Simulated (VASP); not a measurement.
C, 4 atoms in the cell. The structure is orthorhombic, space group Cmme (No. 67). The conventional cell has a = 2.456 Å, b = 4.254 Å, c = 7.173 Å, α = 90.00°, β = 90.00°, γ = 90.00°. Within 1.9 Å of C (site symmetry m) lie 3 C at 1.42 Å. 

| Item | Value |
| --- | --- |
| Program | VASP 6.6.1 |
| Task | single point |
| Functional | LDA |
| Potentials or basis | VASP PAW LDA potentials, release 64 (C) |
| Cutoff | 600 eV |
| k mesh | 9 × 9 × 3 |
| Occupations | gaussian, width 0.2 eV |
| Spin | no spin polarisation |
| Dipole correction | no |
| Further INCAR settings | ALGO = Normal; EDIFF = 1e-06; NBANDS = 16 |

Potentials or basis: VASP PAW LDA potentials, release 64 (C).

Run with:

```console
$ cat potpaw_LDA.64/C/POTCAR > POTCAR
$ mpirun -np 1 vasp_std > vasp.out
```

Hardware: 1 thread of Intel(R) Xeon(R) Platinum 8488C (Sapphire Rapids), with other jobs on the host.

How long does it take, and how much memory?

Run time: 16 s on 1 thread of Intel(R) Xeon(R) Platinum 8488C (Sapphire Rapids), with other jobs on the host, peak memory 0.15 GiB. Counts: scf iterations 12, k points 50.
